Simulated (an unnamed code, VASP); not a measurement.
SrO in VASP and in the unnamed code

```
Sr O
1.0
     0.00000    2.53500    2.53500
     2.53500    0.00000    2.53500
     2.53500    2.53500    0.00000
Sr O
1 1
Direct
  0.00000 0.00000 0.00000
  0.50000 0.50000 0.50000
```

Change from the starting cell: hydrostatic strain -1.7%.

Alike in both runs: task single point; functional r2SCAN; k mesh 8 × 8 × 8; no spin polarisation.

```csv
,VASP,unnamed code
version,VASP 6.6.1,unnamed code
potentials or method,"VASP PAW PBE potentials, release 64 (Sr_sv, O)","plane waves, PAW"
plane-wave cutoff (eV),520,500
occupations,"gaussian, width 0.01 eV",fixed
valence electrons in the cell,16,16
```

|  | VASP | unnamed code | unnamed code less VASP |
| --- | --- | --- | --- |
| gap on the k mesh at the Fermi level (eV) | 3.72 | 3.77 | +0.058 |
| pressure (GPa) | 6.2 | 5.5 | -0.67 |

VASP's potentials were made for PBE, not for r2SCAN.
